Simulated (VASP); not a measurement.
# LiNbO3: single point with PBE

The system is LiNbO3.

```xyz
20
Lattice="-5.1897 0.0000 0.0000 -2.5948 -4.4944 0.0000 -2.5948 -1.4981 10.8444" Properties=species:S:1:pos:R:3 pbc="T T T"
Li   -4.4172   -2.5503    5.8378
Li   -7.0120   -4.0484    1.1656
Li   -1.8224   -1.0521    3.5017
Li   -7.0120   -4.0484    8.1739
Nb   -4.4172   -2.5503    1.8963
Nb   -9.6069   -5.5465    6.5684
Nb   -4.4172   -2.5503    8.9045
Nb   -7.0120   -4.0484    4.2324
O    -5.0591   -4.0088    7.4485
O    -5.0591   -1.0126    2.7763
O    -2.8331   -2.3769    7.4485
O    -5.4280   -3.8750    2.7763
O    -5.3594   -1.2651    7.4485
O    -2.7645   -2.7632    2.7763
O    -3.4750   -1.2651    0.4402
O    -3.4750   -4.2614    5.1124
O    -3.7753   -4.0088    0.4402
O    -6.3701   -2.5107    5.1124
O    -6.0013   -2.3769    0.4402
O    -3.4065   -0.8788    5.1124
```

This cell differs from its parent crystal: the distance across one plane changed.

| Item | Value |
| --- | --- |
| Program | VASP 6.6.1 |
| Task | single point |
| Functional | PBE |
| Potentials or basis | VASP PAW PBE potentials, release 64 (Li_sv, Nb_sv, O) |
| Cutoff | 520 eV |
| k mesh | 5 × 5 × 3 |
| Occupations | gaussian, width 0.05 eV |
| Spin | no spin polarisation |
| Dipole correction | no |
| Further INCAR settings | LREAL = Auto; ALGO = Normal; EDIFF = 1e-06; NBANDS = 84; ISYM = 0 |

```
Largest force          : 3.661 eV/Å
Band gap on the k mesh : zero (filled and empty bands touch)
```

Forces in eV/Å, atoms in the order of the input:
```
Li   0.001  0.001 -0.465
Li   0.000  0.001 -0.248
Li  -0.002 -0.001 -0.519
Li   0.001  0.000 -0.364
Nb   0.000  0.000 -3.189
Nb  -0.001  0.000 -3.661
Nb   0.000  0.000  1.769
Nb   0.000  0.000 -3.120
O   -0.056  1.420  2.401
O   -0.119  0.897  1.158
O   -1.203 -0.760  2.400
O   -0.716 -0.552  1.160
O    1.260 -0.658  2.401
O    0.836 -0.344  1.160
O    0.050 -0.502 -1.506
O   -0.726 -0.283  1.215
O   -0.460  0.204 -1.509
O    0.118  0.767  1.214
O    0.408  0.297 -1.509
O    0.609 -0.485  1.214
```

Levels at points of the mesh, in eV from the Fermi level:
```csv
k point,band 65,band 66,band 67,band 68,band 69,band 70,band 71,band 72
"(0.00, 0.00, 0.00)",-1.03,-0.85,-0.11,-0.11,0.13,0.22,0.22,1.35
```

It took 10 min on 1 × NVIDIA H100 80GB with 1 thread of AMD EPYC 7R13 Processor (Zen 3) (shared host), peak memory 1.7 GiB.

Caveat: the cell differs from its parent crystal (the distance across one plane changed); forces of over 1 eV/Å act on the atoms, so gaps and moduli don't describe the material at rest.
